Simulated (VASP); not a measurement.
# HfO2 (R-3m) in VASP: notebook, part 2 of 2

VASP 6.6.1. The steps go on from the part before.

### Step 5. Single point, PBE (epitaxial 111 strain +4.0%)

Contents of INCAR:

```
PREC = Accurate ; ENCUT = 520
EDIFF = 1E-6 ; ISMEAR = 0
SIGMA = 0.01 ; LREAL = F
LASPH = T ; NELM = 80
ALGO = Normal ; ISIF = 2
LWAVE = F ; LCHARG = F
GGA = PE ; NBANDS = 18
```

Contents of KPOINTS:

```
regular mesh
0
Gamma
  6 6 6
```

Contents of POSCAR:

```
HfO2
1.0
   -0.1418349394      2.4885146726      2.4885146726
    2.4885146726     -0.1418349394      2.4885146726
    2.4885146726      2.4885146726     -0.1418349394
Hf O
1 2
Direct
    0.0000000000      0.0000000000      0.0000000000
    0.2546650089      0.2546650089      0.2546650089
    0.7453349911      0.7453349911      0.7453349911
```

Potentials or basis: VASP PAW PBE potentials, release 64 (Hf_pv, O).

The run is started by

```
cat potpaw_PBE.64/Hf_pv/POTCAR potpaw_PBE.64/O/POTCAR > POTCAR
mpirun -np 1 vasp_std > vasp.out
```

OUTCAR:

```text
PREC = Accurate
   ENCUT = 520
   EDIFF = 1E-6
   ISMEAR = 0
   LREAL = F
   LASPH = T
   NELM = 80
   ISIF = 2
   GGA = PE

 ion  position               nearest neighbor table
   1  0.000  0.000  0.000-   2 2.13   3 2.13   3 2.25   3 2.25   3 2.25   2 2.25   2 2.25   2 2.25

   2  0.255  0.255  0.255-   1 2.13   1 2.25   1 2.25   1 2.25
   3  0.745  0.745  0.745-   1 2.13   1 2.25   1 2.25   1 2.25

  LATTYP: Found a trigonal (rhomboedric) cell.
 ALAT       =     3.5221481658
 COS(alpha) =     0.4422857900

  Lattice vectors:

 A1 = (  -0.1418349394,   2.4885146726,   2.4885146726)
 A2 = (   2.4885146726,  -0.1418349394,   2.4885146726)
 A3 = (   2.4885146726,   2.4885146726,  -0.1418349394)

Analysis of symmetry for initial positions (statically):
=====================================================================
 Subroutine PRICEL returns:
 Original cell was already a primitive cell.

 Routine SETGRP: Setting up the symmetry group for a
 trigonal (rhombohedral) supercell.

 Subroutine GETGRP returns: Found 12 space group operations
 (whereof 12 operations were pure point group operations)
 out of a pool of 12 trial point group operations.

The static configuration has the point symmetry D_3d.

Analysis of symmetry for dynamics (positions and initial velocities):
=====================================================================
 Subroutine PRICEL returns:
 Original cell was already a primitive cell.

 Routine SETGRP: Setting up the symmetry group for a
 trigonal (rhombohedral) supercell.

 Subroutine GETGRP returns: Found 12 space group operations
 (whereof 12 operations were pure point group operations)
 out of a pool of 12 trial point group operations.

The dynamic configuration has the point symmetry D_3d.

 Subroutine INISYM returns: Found 12 space group operations
 (whereof 12 operations are pure point group operations),
 and found     1 'primitive' translations

----------------------------------------------------------------------------------------

                                     Primitive cell

  volume of cell :      33.4534

  direct lattice vectors                    reciprocal lattice vectors
    -0.141834939  2.488514673  2.488514673    -0.184512760  0.195664839  0.195664839
     2.488514673 -0.141834939  2.488514673     0.195664839 -0.184512760  0.195664839
     2.488514673  2.488514673 -0.141834939     0.195664839  0.195664839 -0.184512760

  length of vectors
     3.522148166  3.522148166  3.522148166     0.332587458  0.332587458  0.332587458

  position of ions in fractional coordinates (direct lattice)
     0.000000000  0.000000000  0.000000000
     0.254665009  0.254665009  0.254665009
     0.745334991  0.745334991  0.745334991

  ion indices of the primitive-cell ions
   primitive index   ion index
                 1           1
                 2           2
                 3           3

----------------------------------------------------------------------------------------

 KPOINTS: regular mesh

Automatic generation of k-mesh.
 Grid dimensions read from file:
 generate k-points for:    6    6    6

 Generating k-lattice:

  Cartesian coordinates                     Fractional coordinates (reciprocal lattice)
    -0.030752127  0.032610806  0.032610806     0.166666667  0.000000000 -0.000000000
     0.032610806 -0.030752127  0.032610806     0.000000000  0.166666667 -0.000000000
     0.032610806  0.032610806 -0.030752127     0.000000000  0.000000000  0.166666667

  Length of vectors
     0.055431243  0.055431243  0.055431243

  Shift w.r.t. Gamma in fractional coordinates (k-lattice)
     0.000000000  0.000000000  0.000000000

 Subroutine IBZKPT returns following result:
 ===========================================

 Found     32 irreducible k-points:

 Following reciprocal coordinates:
            Coordinates               Weight
  0.000000  0.000000  0.000000      1.000000
  0.166667  0.000000 -0.000000      6.000000
  0.333333  0.000000 -0.000000      6.000000
  0.500000  0.000000 -0.000000      3.000000
  0.166667  0.166667  0.000000      6.000000
  0.333333  0.166667 -0.000000     12.000000
[... 16 lines left out ...]
  0.500000  0.500000  0.166667      6.000000
 -0.333333  0.500000  0.166667     12.000000
 [... further k-points ...]
   k-points           NKPTS =     32   k-points in BZ     NKDIM =     32   number of bands    NBANDS=     18
   number of dos      NEDOS =    301   number of ions     NIONS =      3
   total plane-waves  NPLWV =  21952
   dimension x,y,z NGX =    28 NGY =   28 NGZ =   28
   dimension x,y,z NGXF=    56 NGYF=   56 NGZF=   56
   ions per type =               1   2
   NGX,Y,Z   is equivalent  to a cutoff of  13.22, 13.22, 13.22 a.u.
   NGXF,Y,Z  is equivalent  to a cutoff of  26.43, 26.43, 26.43 a.u.
 SYSTEM =  unknown system
   PREC   = accura    normal or accurate (medium, high low for compatibility)
   ISTART =      0    job   : 0-new  1-cont  2-samecut
   ICHARG =      2    charge: 1-file 2-atom 10-const
   ISPIN  =      1    spin polarized calculation?
   LNONCOLLINEAR =      F non collinear calculations
   LSORBIT =      F    spin-orbit coupling
   LASPH  =      T    aspherical Exc in radial PAW
   ENCUT  =  520.0 eV  38.22 Ry    6.18 a.u.   6.55  6.55  6.55*2*pi/ulx,y,z
   NELM   =     80;   NELMIN=  2; NELMDL= -5     # of ELM steps
   EDIFF  = 0.1E-05   stopping-criterion for ELM
   LREAL  =      F    real-space projection
   EDIFFG = 0.1E-04   stopping-criterion for IOM
   NSW    =      0    number of steps for IOM
   IBRION =     -1    ionic relax: 0-MD 1-quasi-New 2-CG
   NFREE  =      0    steps in history (QN), initial steepest desc. (CG)
   ISIF   =      2    stress and relaxation
   ISYM   =      2    0-nonsym 1-usesym 2-fastsym
   POTIM  = 0.5000    time-step for ionic-motion
   TEBEG  =    0.0;   TEEND  =   0.0 temperature during run
   PSTRESS=    0.0 pullay stress
   NELECT =      22.0000    total number of electrons
   NUPDOWN=      -1.0000    fix difference up-down
   EMIN   =  10.00;   EMAX   =-10.00  energy-range for DOS
   EFERMI =   0.00;   METHOD = LEGACY
   ISMEAR =     0;   SIGMA  =   0.01  broadening in eV -4-tet -1-fermi 0-gaus
   EFERMI_NEDOS =   21; number of points for ismear=-14 and -15
   IALGO  =     38    algorithm
   IMIX   =      4    mixing-type and parameters
     AMIX     =   0.40;   BMIX     =  1.00
     AMIX_MAG =   1.60;   BMIX_MAG =  1.00
  volume/ion in A,a.u.               =      11.15        75.25
  Fermi-wavevector in a.u.,A,eV,Ry     =   1.423646  2.690301 27.575862  2.026769
  Thomas-Fermi vector in A             =   2.544222
   LORBIT       =      0    0 simple, 1 ext, 2 COOP (PROOUT), +10 PAW based schemes
   GGA     = PE    functional components
   LHFCALC =     F    Hartree Fock is set to
   AEXX    =    0.0000 exact exchange contribution
   IVDW    =     0    specifies the selected vdW correction
   LEPSILON=     F    determine dielectric tensor
   LRPA    =     F    only Hartree local field effects (RPA)
 non-spin polarized calculation
 Gauss-broadening in eV      SIGMA  =   0.01
  energy-cutoff  :      520.00
  volume of cell :       33.45
 maximum number of plane-waves:       914
 NGX is ok and might be reduce to    28
   NGX = 13   NGY = 13   NGZ = 13

 number of electron      22.0000001 magnetization

 Free energy of the ion-electron system (eV)
  ---------------------------------------------------
  ext. energy  EPLUGINS =         0.00000000
  ---------------------------------------------------
  free energy    TOTEN  =       -30.17032611 eV

  energy without entropy =      -30.17032611  energy(sigma->0) =      -30.17032611

 E-fermi :   4.1006     XC(G=0): -11.7023

 val. band max:        4.0250647760   @ k =   0.5000   0.5000  -0.0000
 cond. band min:       7.8041998376   @ k =   0.5000   0.5000  -0.0000
 fundamental gap:      3.7791350616
 Fermi energy:         4.1005518414

 k-point     1 :       0.0000    0.0000    0.0000
  band No.  band energies     occupation
      1     -25.7647      2.00000
      2     -25.7647      2.00000
      3     -25.7464      2.00000
      4     -14.5247      2.00000
      5     -11.6163      2.00000
      6      -1.2189      2.00000
[... 10 lines left out ...]
     17      14.4329      0.00000
     18      17.2754      0.00000
[... 463 lines left out ...]
 k-point    24 :      -0.3333    0.5000    0.1667
  band No.  band energies     occupation
      1     -26.1076      2.00000
      2     -25.9354      2.00000
      3     -25.8658      2.00000
      4     -12.8153      2.00000
      5     -12.5249      2.00000
      6      -1.6573      2.00000
[... 10 lines left out ...]
     17      17.0158      0.00000
     18      17.3305      0.00000

 [... further k-points ...]
[... 5 lines left out ...]
  --------------------------------------------------------------------------------------
  -------------------------------------------------------------------------------------
  Total       -1.1113880     -1.1113880     -1.1113880      0.7685087      0.7685087      0.7685087
  in kB      -53.2274166    -53.2274166    -53.2274166     36.8059858     36.8059858     36.8059858
  external PRESSURE =     -53.2274166 kB  Pullay stress =       0.0000000 kB

 VOLUME and BASIS-vectors are now :
 -----------------------------------------------------------------------------
  energy-cutoff  :      520.00
  volume of cell :       33.45
      direct lattice vectors                 reciprocal lattice vectors
    -0.141834939  2.488514673  2.488514673    -0.184512760  0.195664839  0.195664839
     2.488514673 -0.141834939  2.488514673     0.195664839 -0.184512760  0.195664839
     2.488514673  2.488514673 -0.141834939     0.195664839  0.195664839 -0.184512760

 POSITION                                       TOTAL-FORCE (eV/Angst)
 -----------------------------------------------------------------------------------
      0.00000      0.00000      0.00000        -0.000000     -0.000000     -0.000000
      1.23135      1.23135      1.23135         0.009057      0.009057      0.009057
      3.60384      3.60384      3.60384        -0.009057     -0.009057     -0.009057
 -----------------------------------------------------------------------------------
    total drift:                                0.000000     -0.000000      0.000000

  FREE ENERGIE OF THE ION-ELECTRON SYSTEM (eV)
  ---------------------------------------------------
  free  energy   TOTEN  =       -30.1703261129 eV

  energy  without entropy=      -30.1703261129  energy(sigma->0) =      -30.17032611
```

stdout:

```text
POSCAR found type information on POSCAR HfO
 POSCAR found :  2 types and       3 ions
 scaLAPACK will be used
 LDA part: xc-table for (Slater+PW92), standard interpolation
 POSCAR, INCAR and KPOINTS ok, starting setup
 FFT: planning ... GRIDC
 FFT: planning ... GRID_SOFT
 FFT: planning ... GRID
 WAVECAR not read
 entering main loop
```

Run time: 8.6 s. Hardware: 1 thread of Intel Xeon 6975P-C (Granite Rapids), shared host; peak memory 0.16 GiB.

What came out:

```yaml
Free_energy: -30.1703 eV
Pressure: -5.3 GPa
Largest_force: 0.016 eV/Å
Band_gap_on_the_k_mesh: 3.78 eV
```

Forces on the atoms (eV/Å):
```
Hf   0.000  0.000  0.000
O    0.009  0.009  0.009
O   -0.009 -0.009 -0.009
```

Caveat: the cell differs from its parent crystal (epitaxial 111 strain +4.0%); the cell stands under tension; spin-orbit coupling is left out, which moves the levels of the heavy elements. A k mesh can miss the band edges.

### Step 6. Single point, r2SCAN, non-collinear spin, zero start, spin-orbit coupling (epitaxial 111 strain -4.0%)

Contents of POSCAR:

```
HfO2
1.0
    0.1584675538      2.5864825803      2.5864825803
    2.5864825803      0.1584675538      2.5864825803
    2.5864825803      2.5864825803      0.1584675538
Hf O
1 2
Direct
    0.0000000000      0.0000000000      0.0000000000
    0.2464734521      0.2464734521      0.2464734521
    0.7535265479      0.7535265479      0.7535265479
```

Contents of INCAR.step1:

```
SYSTEM = HfO2
PREC     = Accurate       ! precision mode
ENCUT    = 520            ! plane-wave cutoff, eV
ISMEAR   = 0              ! smearing method
SIGMA    = 0.01           ! smearing width, eV
LREAL    = .False.        ! projectors in reciprocal space
LASPH    = .True.         ! aspherical terms in the spheres
NELM     = 150            ! most SCF steps
LNONCOLLINEAR= .True.         ! non-collinear magnetism
MAGMOM   = 0 0 0 0 0 0 0 0 0 ! initial moments
LSORBIT  = .True.         ! spin-orbit coupling
GGA_COMPAT= .False.      
LMAXMIX  = 4              ! l up to which the mixer works
NBANDS   = 35             ! bands
GGA      = PE             ! functional
ALGO     = Normal         ! electronic algorithm
EDIFF    = 1E-4           ! SCF threshold, eV
LWAVE    = .True.         ! write WAVECAR
LCHARG   = .False.        ! write CHGCAR
```

Contents of INCAR.step2:

```
SYSTEM = HfO2
PREC     = Accurate       ! precision mode
ENCUT    = 520            ! plane-wave cutoff, eV
EDIFF    = 1E-7           ! SCF threshold, eV
ISMEAR   = 0              ! smearing method
SIGMA    = 0.01           ! smearing width, eV
LREAL    = .False.        ! projectors in reciprocal space
LASPH    = .True.         ! aspherical terms in the spheres
NELM     = 150            ! most SCF steps
ALGO     = Normal         ! electronic algorithm
ISIF     = 2              ! what is computed and relaxed
LWAVE    = .False.        ! write WAVECAR
LCHARG   = .False.        ! write CHGCAR
LNONCOLLINEAR= .True.         ! non-collinear magnetism
MAGMOM   = 0 0 0 0 0 0 0 0 0 ! initial moments
LORBIT   = 11             ! projections on sites
LSORBIT  = .True.         ! spin-orbit coupling
GGA_COMPAT= .False.      
LORBMOM  = .True.       
LMAXMIX  = 4              ! l up to which the mixer works
METAGGA  = R2SCAN         ! meta-GGA
LMIXTAU  = .True.       
NBANDS   = 35             ! bands
ISTART   = 1
```

Contents of KPOINTS:

```
Automatic mesh
0
Gamma
  8 8 8
  0 0 0
```

Potentials or basis: VASP PAW PBE potentials, release 64 (Hf_pv, O).

The run is started by

```
cat potpaw_PBE.64/Hf_pv/POTCAR potpaw_PBE.64/O/POTCAR > POTCAR
cp INCAR.step1 INCAR
mpirun -np 1 vasp_ncl > vasp.out
cp INCAR.step2 INCAR
mpirun -np 1 vasp_ncl > vasp.out
```

OUTCAR:

```text
SYSTEM = HfO2
   PREC = Accurate
   ENCUT = 520
   EDIFF = 1E-7
   ISMEAR = 0
   LREAL = .False.
   LASPH = .True.
   NELM = 150
   ISIF = 2
   LNONCOLLINEAR = .True.
   LORBIT = 11
   LSORBIT = .True.
   METAGGA = R2SCAN
   ISTART = 1

 ion  position               nearest neighbor table
   1  0.000  0.000  0.000-   3 2.14   2 2.14   3 2.14   3 2.14   2 2.14   2 2.14   3 2.28   2 2.28

   2  0.246  0.246  0.246-   1 2.14   1 2.14   1 2.14   1 2.28
   3  0.754  0.754  0.754-   1 2.14   1 2.14   1 2.14   1 2.28

  LATTYP: Found a trigonal (rhomboedric) cell.
 ALAT       =     3.6612697582
 COS(alpha) =     0.5602161432

  Lattice vectors:

[... 1216 lines left out ...]
     0.0000000     0.0000000     0.0000000     0.0000000     0.0000000     0.0000000     0.0000000
     0.0000000     0.0000000     0.0000000     0.0000000     0.0000000     0.0000000     0.0000000
     0.0000000     0.0000000     0.0000000     0.0000000     0.0000000     0.0000000     0.0000000
     0.0000000     0.0000000     0.0000000     0.0000000     0.0000000     0.0000000     0.0000000
     0.0000000     0.0000000     0.0000000     0.0000000     0.0000000     0.0000000     0.0000000
     0.0000000     0.0000000     0.0000000     0.0000000     0.0000000     0.0000000     0.0000000

 total charge

# of ion       s       p       d       tot
------------------------------------------
    1        0.307   6.669   1.394   8.370
    2        1.570   3.601   0.000   5.171
    3        1.570   3.601   0.000   5.171
--------------------------------------------------
tot          3.447  13.871   1.394  18.712

 magnetization (x)

# of ion       s       p       d       tot
------------------------------------------
    1       -0.000   0.000   0.000  -0.000
    2       -0.000   0.000   0.000   0.000
    3       -0.000   0.000   0.000   0.000
--------------------------------------------------
tot         -0.000   0.000   0.000   0.000

 magnetization (y)

# of ion       s       p       d       tot
------------------------------------------
    1        0.000   0.000   0.000   0.000
    2        0.000  -0.000   0.000  -0.000
    3        0.000  -0.000   0.000  -0.000
--------------------------------------------------
tot          0.000  -0.000   0.000  -0.000

 magnetization (z)

# of ion       s       p       d       tot
------------------------------------------
    1        0.000   0.000   0.000   0.000
    2       -0.000  -0.000   0.000  -0.000
    3       -0.000  -0.000   0.000  -0.000
--------------------------------------------------
tot         -0.000  -0.000   0.000  -0.000
```

OUTCAR.step1:

```text
SYSTEM = HfO2
   PREC = Accurate
   ENCUT = 520
   ISMEAR = 0
   LREAL = .False.
[... 1205 lines left out ...]
     0.0000000     0.0000000     0.0000000     0.0000000     0.0000000     0.0000000     0.0000000
     0.0000000     0.0000000     0.0000000     0.0000000     0.0000000     0.0000000     0.0000000
     0.0000000     0.0000000     0.0000000     0.0000000     0.0000000     0.0000000     0.0000000
     0.0000000     0.0000000     0.0000000     0.0000000     0.0000000     0.0000000     0.0000000
     0.0000000     0.0000000     0.0000000     0.0000000     0.0000000     0.0000000     0.0000000
     0.0000000     0.0000000     0.0000000     0.0000000     0.0000000     0.0000000     0.0000000

=======================================================================

 ========================================================
```

OSZICAR.step1:

```text
N       E                     dE             d eps       ncg     rms          rms(c)
DAV:   1     0.114018097018E+03    0.11402E+03   -0.12221E+04  4550   0.126E+03
DAV:   2    -0.297901703000E+02   -0.14381E+03   -0.13743E+03  5686   0.333E+02
DAV:   3    -0.363974465228E+02   -0.66073E+01   -0.65678E+01  5460   0.616E+01
DAV:   4    -0.364506382043E+02   -0.53192E-01   -0.53160E-01  5498   0.597E+00
DAV:   5    -0.364512464023E+02   -0.60820E-03   -0.60816E-03  5480   0.591E-01    0.585E+01
DAV:   6    -0.308387297626E+02    0.56125E+01   -0.15632E+01  4703   0.346E+01    0.473E+01
DAV:   7    -0.307742433575E+02    0.64486E-01   -0.86871E-01  5336   0.749E+00    0.316E+01
DAV:   8    -0.307568753313E+02    0.17368E-01   -0.16520E-01  4926   0.390E+00    0.118E+01
DAV:   9    -0.307502276784E+02    0.66477E-02   -0.14141E-02  5600   0.951E-01    0.259E+00
DAV:  10    -0.307468702465E+02    0.33574E-02   -0.92616E-03  4914   0.815E-01    0.141E+00
DAV:  11    -0.307469844790E+02   -0.11423E-03   -0.70183E-04  5124   0.237E-01    0.151E-01
DAV:  12    -0.307470221215E+02   -0.37642E-04   -0.35251E-05  3178   0.516E-02
   1 F= -.30747022E+02 E0= -.30747022E+02  d E =-.215835-121  mag=    -0.0000     0.0000    -0.0000
```

Run time: 7.6 min. Hardware: 1 thread of Intel Xeon 6975P-C (Granite Rapids), shared host; peak memory 0.35 GiB.

What came out:

* Free energy: -69.0566 eV
* Pressure: 5.5 GPa
* Largest force: 0.068 eV/Å
* Net moment: 0.00 μB per cell
* Valence electrons inside the program's atomic spheres: Hf 8.37; O 5.17

Forces in eV/Å, atoms in the order of the input:
```
Hf   0.000  0.000  0.000
O    0.039  0.039  0.039
O   -0.039 -0.039 -0.039
```

Stress tensor (GPa, compression positive):
```
 5.49 -4.55 -4.55
-4.55  5.49 -4.55
-4.55 -4.55  5.49
```

Moments on the atoms (μB; x, y, z):
```
Hf  0.00 0.00 0.00
O   0.00 0.00 0.00
O   0.00 0.00 0.00
```

Caveat: the cell differs from its parent crystal (epitaxial 111 strain -4.0%); the cell stands under pressure; the PAW data sets were made with another functional, which shifts forces and pressure a little.

### Step 7. The runs side by side

```tsv
level	spin	cell	k mesh	gap on the mesh (eV)	pressure (GPa)	largest force (eV/Å)
PBE	off	a = 3.661 Å, angles 55.9°, 3 atoms, epitaxial 111 strain -4.0%	6 × 6 × 6	3.94	11.4	0.02
PBE	off	a = 3.636 Å, angles 57.0°, 3 atoms, epitaxial 111 strain -3.0%	6 × 6 × 6	3.90	9.0	0.02
PBE	off	a = 3.534 Å, angles 62.8°, 3 atoms, epitaxial 111 strain +3.0%	6 × 6 × 6	3.78	-3.6	0.01
PBE	off	a = 3.522 Å, angles 63.8°, 3 atoms, epitaxial 111 strain +4.0%	6 × 6 × 6	3.78	-5.3	0.02
r2SCAN	non-collinear, zero start, SOC	a = 3.661 Å, angles 55.9°, 3 atoms, epitaxial 111 strain -4.0%	8 × 8 × 8	-	5.5	0.07
```

Alike in all rows: task single point; potentials or basis VASP PAW PBE potentials, release 64 (Hf_pv, O); cutoff (eV) 520; smearing gaussian 0.01 eV.

Caveats: spin-orbit coupling is left out, which moves the levels of the heavy elements (at least some runs); the cell stands under pressure (at least some runs); the cell stands under tension (at least some runs); the PAW data sets were made with another functional, which shifts forces and pressure a little (at least some runs).

Total energies depend on the potentials used, so only differences within one code and one set of settings carry meaning.
